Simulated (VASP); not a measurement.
# CdO (Fm-3m) in VASP: a series of runs

The runs below take CdO through single point, with BLYP, PBE+D3(BJ), PBE.

Program: VASP 6.6.1. These are calculated values, not measurements. Logs are shortened: lines on timing, memory, paths and dates and some standing lists are left out, and cuts for length are marked.

**1. The cell of the first run**

It takes space group Fm-3m (No. 225, cubic). The conventional cell has a = 4.730 Å, b = 4.730 Å, c = 4.730 Å, α = 90.00°, β = 90.00°, γ = 90.00°. Cd (site symmetry m-3m) has 6 O at 2.37 Å within 3.1 Å. Within 3.1 Å of O (site symmetry m-3m) lie 6 Cd at 2.37 Å.

**2. Single point, BLYP**

The input, INCAR:

```
SYSTEM = CdO
AGGAC = 1.0
AGGAX = 1.0
ALDAC = 0.0
ALDAX = 1.0
ALGO = Normal
EDIFF = 1E-6
ENCUT = 600
GGA = B5
GGA_COMPAT = .FALSE.
ISIF = 2
ISMEAR = -1
LASPH = .TRUE.
LCHARG = .TRUE.
LELF = .TRUE.
LREAL = .FALSE.
LVHAR = .TRUE.
LWAVE = .FALSE.
NBANDS = 16
NELM = 120
PREC = Accurate
SIGMA = 0.05
```

The input, KPOINTS:

```
k-points
0
G
  10 10 10
  0 0 0
```

The input, POSCAR:

```
CdO
1.0
    0.0000000000      2.3650600561      2.3650600561
    2.3650600561      0.0000000000      2.3650600561
    2.3650600561      2.3650600561      0.0000000000
Cd O
1 1
Direct
    0.0000000000      0.0000000000      0.0000000000
    0.5000000000      0.5000000000      0.5000000000
```

Potentials or basis: VASP PAW PBE potentials, release 64 (Cd, O).

Run with:

```sh
$ cat potpaw_PBE.64/Cd/POTCAR potpaw_PBE.64/O/POTCAR > POTCAR
$ mpirun -np 1 vasp_std > vasp.out
```

OUTCAR:

```text
SYSTEM = CdO
   EDIFF = 1E-6
   ENCUT = 600
   GGA = B5
   ISIF = 2
   ISMEAR = -1
   LASPH = .TRUE.
   LREAL = .FALSE.
   NELM = 120
   PREC = Accurate

 ion  position               nearest neighbor table
   1  0.000  0.000  0.000-   2 2.37   2 2.37   2 2.37   2 2.37   2 2.37   2 2.37
   2  0.500  0.500  0.500-   1 2.37   1 2.37   1 2.37   1 2.37   1 2.37   1 2.37

  LATTYP: Found a face centered cubic cell.
 ALAT       =     4.7301201122

  Lattice vectors:

 A1 = (   0.0000000000,   2.3650600561,   2.3650600561)
 A2 = (   2.3650600561,   0.0000000000,   2.3650600561)
 A3 = (   2.3650600561,   2.3650600561,   0.0000000000)

Analysis of symmetry for initial positions (statically):
=====================================================================
 Subroutine PRICEL returns:
 Original cell was already a primitive cell.

 Routine SETGRP: Setting up the symmetry group for a
 face centered cubic supercell.

 Subroutine GETGRP returns: Found 48 space group operations
 (whereof 48 operations were pure point group operations)
 out of a pool of 48 trial point group operations.

The static configuration has the point symmetry O_h .

Analysis of symmetry for dynamics (positions and initial velocities):
=====================================================================
 Subroutine PRICEL returns:
 Original cell was already a primitive cell.

 Routine SETGRP: Setting up the symmetry group for a
 face centered cubic supercell.

 Subroutine GETGRP returns: Found 48 space group operations
 (whereof 48 operations were pure point group operations)
 out of a pool of 48 trial point group operations.

The dynamic configuration has the point symmetry O_h .

 Subroutine INISYM returns: Found 48 space group operations
 (whereof 48 operations are pure point group operations),
 and found     1 'primitive' translations

----------------------------------------------------------------------------------------

                                     Primitive cell

  volume of cell :      26.4580

  direct lattice vectors                    reciprocal lattice vectors
     0.000000000  2.365060056  2.365060056    -0.211411122  0.211411122  0.211411122
     2.365060056  0.000000000  2.365060056     0.211411122 -0.211411122  0.211411122
     2.365060056  2.365060056  0.000000000     0.211411122  0.211411122 -0.211411122

  length of vectors
     3.344700007  3.344700007  3.344700007     0.366174805  0.366174805  0.366174805

  position of ions in fractional coordinates (direct lattice)
     0.000000000  0.000000000  0.000000000
     0.500000000  0.500000000  0.500000000

  ion indices of the primitive-cell ions
   primitive index   ion index
                 1           1
                 2           2

----------------------------------------------------------------------------------------

 KPOINTS: k-points

Automatic generation of k-mesh.
 Grid dimensions read from file:
 generate k-points for:   10   10   10

 Generating k-lattice:

  Cartesian coordinates                     Fractional coordinates (reciprocal lattice)
    -0.021141112  0.021141112  0.021141112     0.100000000  0.000000000  0.000000000
     0.021141112 -0.021141112  0.021141112     0.000000000  0.100000000  0.000000000
     0.021141112  0.021141112 -0.021141112     0.000000000  0.000000000  0.100000000

  Length of vectors
     0.036617480  0.036617480  0.036617480

  Shift w.r.t. Gamma in fractional coordinates (k-lattice)
     0.000000000  0.000000000  0.000000000

 Subroutine IBZKPT returns following result:
 ===========================================

 Found     47 irreducible k-points:

 Following reciprocal coordinates:
            Coordinates               Weight
  0.000000  0.000000  0.000000      1.000000
  0.100000  0.000000  0.000000      8.000000
  0.200000  0.000000  0.000000      8.000000
  0.300000  0.000000  0.000000      8.000000
  0.400000  0.000000  0.000000      8.000000
  0.500000  0.000000  0.000000      4.000000
[... 16 lines left out ...]
  0.300000  0.300000  0.000000      6.000000
  0.400000  0.300000  0.000000     24.000000
 [... further k-points ...]
   k-points           NKPTS =     47   k-points in BZ     NKDIM =     47   number of bands    NBANDS=     16
   number of dos      NEDOS =    301   number of ions     NIONS =      2
   total plane-waves  NPLWV =  21952
   dimension x,y,z NGX =    28 NGY =   28 NGZ =   28
   dimension x,y,z NGXF=    56 NGYF=   56 NGZF=   56
   ions per type =               1   1
   NGX,Y,Z   is equivalent  to a cutoff of  13.92, 13.92, 13.92 a.u.
   NGXF,Y,Z  is equivalent  to a cutoff of  27.83, 27.83, 27.83 a.u.
 SYSTEM =  CdO
   PREC   = accura    normal or accurate (medium, high low for compatibility)
   ISTART =      0    job   : 0-new  1-cont  2-samecut
   ICHARG =      2    charge: 1-file 2-atom 10-const
   ISPIN  =      1    spin polarized calculation?
   LNONCOLLINEAR =      F non collinear calculations
   LSORBIT =      F    spin-orbit coupling
[... 106 lines left out ...]
  band No.  band energies     occupation
      1     -14.2120      2.00000
      2      -5.1984      2.00000
      3      -4.9724      2.00000
      4      -4.9724      2.00000
      5      -4.0196      2.00000
      6      -4.0196      2.00000
[... 8 lines left out ...]
     15      23.4736      0.00000
     16      23.4736      0.00000

 k-point     6 :       0.5000    0.0000    0.0000
  band No.  band energies     occupation
      1     -14.1324      2.00000
      2      -5.3212      2.00000
      3      -5.0360      2.00000
      4      -5.0360      2.00000
      5      -3.9735      2.00000
      6      -3.9735      2.00000
[... 8 lines left out ...]
     15      23.5682      0.00000
     16      24.2753      0.00000

 k-point     7 :       0.1000    0.1000    0.0000
  band No.  band energies     occupation
      1     -14.8023      2.00000
      2      -4.5353      2.00000
      3      -4.4586      2.00000
      4      -4.4586      2.00000
      5      -4.4007      2.00000
      6      -4.1783      2.00000
[... 8 lines left out ...]
     15      21.1394      0.00000
     16      22.2710      0.00000

 k-point     8 :       0.2000    0.1000    0.0000
  band No.  band energies     occupation
      1     -14.6696      2.00000
      2      -4.6338      2.00000
      3      -4.5958      2.00000
      4      -4.4590      2.00000
      5      -4.3732      2.00000
      6      -4.1686      2.00000
[... 8 lines left out ...]
     15      21.4737      0.00000
     16      23.1333      0.00000

 k-point     9 :       0.3000    0.1000    0.0000
  band No.  band energies     occupation
      1     -14.4659      2.00000
      2      -4.8681      2.00000
      3      -4.7332      2.00000
      4      -4.6126      2.00000
      5      -4.2522      2.00000
      6      -4.0849      2.00000
[... 8 lines left out ...]
     15      21.7234      0.00000
     16      23.6978      0.00000
[... 172 lines left out ...]
 k-point    19 :       0.5000    0.2000    0.0000
  band No.  band energies     occupation
      1     -14.1867      2.00000
      2      -4.9729      2.00000
      3      -4.7734      2.00000
      4      -4.7260      2.00000
      5      -4.0497      2.00000
      6      -3.9358      2.00000
[... 8 lines left out ...]
     15      24.3625      0.00000
     16      24.5209      0.00000

 k-point    20 :      -0.4000    0.2000    0.0000
  band No.  band energies     occupation
      1     -14.1569      2.00000
      2      -5.0634      2.00000
      3      -4.8530      2.00000
      4      -4.7149      2.00000
      5      -4.0048      2.00000
      6      -3.9578      2.00000
[... 8 lines left out ...]
     15      22.9807      0.00000
     16      23.5540      0.00000

 k-point    21 :      -0.3000    0.2000    0.0000
  band No.  band energies     occupation
      1     -14.2298      2.00000
      2      -5.0388      2.00000
      3      -4.8841      2.00000
      4      -4.6766      2.00000
      5      -4.1294      2.00000
      6      -3.9184      2.00000
[... 8 lines left out ...]
     15      22.0611      0.00000
     16      22.7685      0.00000

 k-point    22 :      -0.2000    0.2000    0.0000
  band No.  band energies     occupation
      1     -14.3748      2.00000
      2      -4.9032      2.00000
      3      -4.8209      2.00000
      4      -4.6631      2.00000
      5      -4.2525      2.00000
      6      -3.9664      2.00000
[... 8 lines left out ...]
     15      21.7388      0.00000
     16      23.0709      0.00000

 k-point    23 :       0.3000    0.3000    0.0000
  band No.  band energies     occupation
      1     -14.4087      2.00000
      2      -4.7704      2.00000
      3      -4.6860      2.00000
      4      -4.1522      2.00000
      5      -4.1522      2.00000
      6      -4.0387      2.00000
[... 8 lines left out ...]
     15      26.2157      0.00000
     16      26.6840      0.00000

 k-point    24 :       0.4000    0.3000    0.0000
  band No.  band energies     occupation
      1     -14.3211      2.00000
      2      -4.8176      2.00000
      3      -4.5156      2.00000
      4      -4.2106      2.00000
      5      -4.0498      2.00000
      6      -3.9356      2.00000
[... 8 lines left out ...]
     15      25.8271      0.00000
     16      26.5423      0.00000

 [... further k-points ...]
[... 5 lines left out ...]
  --------------------------------------------------------------------------------------
  -------------------------------------------------------------------------------------
  Total        1.6451342      1.6451342      1.6451342     -0.0000000     -0.0000000     -0.0000000
  in kB       99.6220306     99.6220306     99.6220306     -0.0000000     -0.0000000     -0.0000000
  external PRESSURE =      99.6220306 kB  Pullay stress =       0.0000000 kB

 VOLUME and BASIS-vectors are now :
 -----------------------------------------------------------------------------
  energy-cutoff  :      600.00
  volume of cell :       26.46
      direct lattice vectors                 reciprocal lattice vectors
     0.000000000  2.365060056  2.365060056    -0.211411122  0.211411122  0.211411122
     2.365060056  0.000000000  2.365060056     0.211411122 -0.211411122  0.211411122
     2.365060056  2.365060056  0.000000000     0.211411122  0.211411122 -0.211411122

 POSITION                                       TOTAL-FORCE (eV/Angst)
 -----------------------------------------------------------------------------------
      0.00000      0.00000      0.00000         0.000000     -0.000000     -0.000000
      2.36506      2.36506      2.36506        -0.000000      0.000000      0.000000
 -----------------------------------------------------------------------------------
    total drift:                                0.000000      0.000000      0.000000

  FREE ENERGIE OF THE ION-ELECTRON SYSTEM (eV)
  ---------------------------------------------------
  free  energy   TOTEN  =        -6.9060700500 eV

  energy  without entropy=       -6.9055267005  energy(sigma->0) =       -6.90579838
```

It took 68 s on 1 thread of AMD EPYC 7R43 (Zen 3), shared host; peak memory 0.13 GiB.

Results:

```yaml
Free_energy: -6.9061 eV
Pressure: 10.0 GPa
Band_gap_on_the_k_mesh: zero (bands 9 and 10 overlap by 0.32 eV)
```

Levels at points of the mesh, in eV from the Fermi level:
| k point | band 7 | band 8 | band 9 | band 10 | band 11 | band 12 |
| --- | --- | --- | --- | --- | --- | --- |
| (0.00, 0.00, 0.00) | -1.42 | -1.42 | -1.42 | -0.49 | 15.38 | 16.99 |
| (0.50, 0.00, 0.00) | -3.92 | -0.17 | -0.17 | 4.54 | 6.99 | 11.74 |
| (0.50, 0.50, 0.00) | -4.25 | -2.35 | -2.35 | 3.58 | 8.48 | 11.43 |

Caveat: the cell stands under pressure; semilocal functionals underestimate gaps, so a narrow gap can read as zero; the PAW data sets were made with another functional, which shifts forces and pressure a little.

**3. Single point, PBE+D3(BJ)**

This run uses another cell than the first one, of 13.49 Å³/atom.

The input, INCAR:

```
SYSTEM = CdO
ALGO = Normal
EDIFF = 1E-6
ENCUT = 600
GGA = PE
GGA_COMPAT = .False.
ISIF = 2
ISMEAR = -1
IVDW = 12
LASPH = .True.
LCHARG = .True.
LELF = .True.
LREAL = .False.
LVHAR = .True.
LWAVE = .False.
NBANDS = 16
NELM = 120
PREC = Accurate
SIGMA = 0.05
```

The input, KPOINTS:

```
k-points
0
Gamma
  10 10 10
  0 0 0
```

The input, POSCAR:

```
CdO
1.0
    0.0000000000      2.3804180193      2.3804180193
    2.3804180193      0.0000000000      2.3804180193
    2.3804180193      2.3804180193      0.0000000000
Cd O
1 1
Direct
    0.0000000000      0.0000000000      0.0000000000
    0.5000000000      0.5000000000      0.5000000000
```

Potentials or basis: VASP PAW PBE potentials, release 64 (Cd, O).

Run with:

```sh
$ cat potpaw_PBE.64/Cd/POTCAR potpaw_PBE.64/O/POTCAR > POTCAR
$ mpirun -np 1 vasp_std > vasp.out
```

It took 45 s on 1 thread of AMD EPYC 7R43 (Zen 3), shared host; peak memory 0.14 GiB.

The run converged. Its results:

- Free energy: -8.2944 eV
- Pressure: -1.8 GPa
- Band gap on the k mesh: zero (bands 9 and 10 overlap by 0.50 eV)
- Dispersion energy per atom: -0.283 eV

Levels at points of the mesh, in eV from the Fermi level:
| k point | band 6 | band 7 | band 8 | band 9 | band 10 | band 11 | band 12 | band 13 |
| --- | --- | --- | --- | --- | --- | --- | --- | --- |
| (0.00, 0.00, 0.00) | -6.53 | -1.36 | -1.36 | -1.36 | -0.67 | 14.76 | 16.59 | 16.59 |
| (0.50, 0.00, 0.00) | -6.31 | -3.88 | -0.17 | -0.17 | 4.26 | 6.87 | 11.59 | 11.59 |
| (0.50, 0.50, 0.00) | -5.92 | -4.22 | -2.29 | -2.29 | 3.55 | 8.22 | 10.91 | 12.86 |

Caveat: semilocal functionals underestimate gaps, so a narrow gap can read as zero.

**4. Single point, PBE+D3(BJ)**

This run uses another cell than the first one, of 13.75 Å³/atom.

The input, INCAR:

```
SYSTEM = CdO
  PREC = Accurate
  ENCUT = 600
  EDIFF = 1E-6
  ISMEAR = -1
  SIGMA = 0.05
  LREAL = .FALSE.
  LASPH = .TRUE.
  NELM = 120
  ALGO = Normal
  ISIF = 2
  LWAVE = .FALSE.
  LCHARG = .FALSE.
  GGA = PE
  IVDW = 12
  NBANDS = 16
  GGA_COMPAT = .FALSE.
```

The input, KPOINTS:

```
regular mesh
0
G
  10 10 10
  0 0 0
```

The input, POSCAR:

```
CdO
1.0
    0.0000000000      2.3955803263      2.3955803263
    2.3955803263      0.0000000000      2.3955803263
    2.3955803263      2.3955803263      0.0000000000
Cd O
1 1
Direct
    0.0000000000      0.0000000000      0.0000000000
    0.5000000000      0.5000000000      0.5000000000
```

Run with:

```sh
$ cat potpaw_PBE.64/Cd/POTCAR potpaw_PBE.64/O/POTCAR > POTCAR
$ mpirun -np 1 vasp_std > vasp.out
```

It took 51 s on 1 thread of AMD EPYC 7R43 (Zen 3), shared host; peak memory 0.14 GiB.

The run converged. Its results:

```
Free energy                : -8.2859 eV
Pressure                   : -4.1 GPa
Band gap on the k mesh     : zero (bands 9 and 10 overlap by 0.53 eV)
Dispersion energy per atom : -0.277 eV
```

Levels at points of the mesh, in eV from the Fermi level:
```tsv
k point	band 6	band 7	band 8	band 9	band 10	band 11	band 12	band 13
(0.00, 0.00, 0.00)	-6.52	-1.29	-1.29	-1.29	-0.71	14.72	16.46	16.46
(0.50, 0.00, 0.00)	-6.30	-3.84	-0.17	-0.17	4.24	6.74	11.48	11.48
(0.50, 0.50, 0.00)	-5.94	-4.10	-2.20	-2.20	3.47	8.14	10.84	12.69
```

Caveat: the cell stands under tension; semilocal functionals underestimate gaps, so a narrow gap can read as zero.

**5. Single point, PBE**

This run uses another cell than the first one, of 12.97 Å³/atom.

The input, INCAR:

```
ALGO     = Normal         # electronic algorithm
EDIFF    = 1E-6           # SCF threshold, eV
ENCUT    = 600            # plane-wave cutoff, eV
GGA      = PE             # functional
GGA_COMPAT= F            
ISIF     = 2              # what is computed and relaxed
ISMEAR   = -1             # smearing method
LASPH    = T              # aspherical terms in the spheres
LCHARG   = T              # write CHGCAR
LELF     = T              # ELF
LREAL    = F              # projectors in reciprocal space
LVHAR    = T            
LWAVE    = F              # write WAVECAR
NBANDS   = 16             # bands
NELM     = 120            # most SCF steps
PREC     = Accurate       # precision mode
SIGMA    = 0.04           # smearing width, eV
```

The input, KPOINTS:

```
k-points
0
Gamma
  6 6 6
```

The input, POSCAR:

```
CdO
1.0
    0.0000000000      2.3495000000      2.3495000000
    2.3495000000      0.0000000000      2.3495000000
    2.3495000000      2.3495000000      0.0000000000
Cd O
1 1
Direct
    0.0000000000      0.0000000000      0.0000000000
    0.5000000000      0.5000000000      0.5000000000
```

Run with:

```sh
$ cat potpaw_PBE.64/Cd/POTCAR potpaw_PBE.64/O/POTCAR > POTCAR
$ mpirun -np 1 vasp_std > vasp.out
```

Run time: 12 s. Hardware: 1 thread of AMD EPYC 7R43 (Zen 3), shared host; peak memory 0.12 GiB.

Results (log left out):

- Free energy: -7.6988 eV
- Pressure: 7.4 GPa
- Band gap on the k mesh: zero (bands 9 and 10 overlap by 0.42 eV)

Levels at points of the mesh, in eV from the Fermi level:
| k point | band 5 | band 6 | band 7 | band 8 | band 9 | band 10 | band 11 | band 12 | band 13 | band 14 |
| --- | --- | --- | --- | --- | --- | --- | --- | --- | --- | --- |
| (0.00, 0.00, 0.00) | -6.49 | -6.49 | -1.42 | -1.42 | -1.42 | -0.52 | 14.90 | 16.95 | 16.95 | 16.95 |
| (0.50, 0.00, 0.00) | -6.24 | -6.24 | -3.90 | -0.09 | -0.09 | 4.36 | 7.22 | 11.87 | 11.87 | 17.67 |
| (0.50, 0.50, 0.00) | -6.10 | -5.79 | -4.42 | -2.40 | -2.40 | 3.80 | 8.47 | 11.13 | 13.27 | 13.27 |

Caveat: the k points lie up to 0.39 Å⁻¹ apart; semilocal functionals underestimate gaps, so a narrow gap can read as zero.

**6. The runs side by side**

```csv
level,cell,k mesh,smearing,gap on the mesh (eV),pressure (GPa)
BLYP,"a = 3.345 Å, angles 60.0°, 2 atoms",10 × 10 × 10,fermi-dirac 0.05 eV,none,10.0
PBE+D3(BJ),"a = 3.366 Å, angles 60.0°, 2 atoms",10 × 10 × 10,fermi-dirac 0.05 eV,none,-1.8
PBE+D3(BJ),"a = 3.388 Å, angles 60.0°, 2 atoms",10 × 10 × 10,fermi-dirac 0.05 eV,none,-4.1
PBE,"a = 3.323 Å, angles 60.0°, 2 atoms",6 × 6 × 6,fermi-dirac 0.04 eV,none,7.4
```

Alike in all rows: task single point; potentials or basis VASP PAW PBE potentials, release 64 (Cd, O); no spin polarisation; cutoff (eV) 600.

Caveats: some runs use coarse meshes; semilocal functionals underestimate gaps, so a narrow gap can read as zero; the cell stands under pressure (at least some runs); the PAW data sets were made with another functional, which shifts forces and pressure a little (at least some runs); the cell stands under tension (at least some runs).

Total energies depend on the potentials used, so only differences within one code and one set of settings carry meaning.
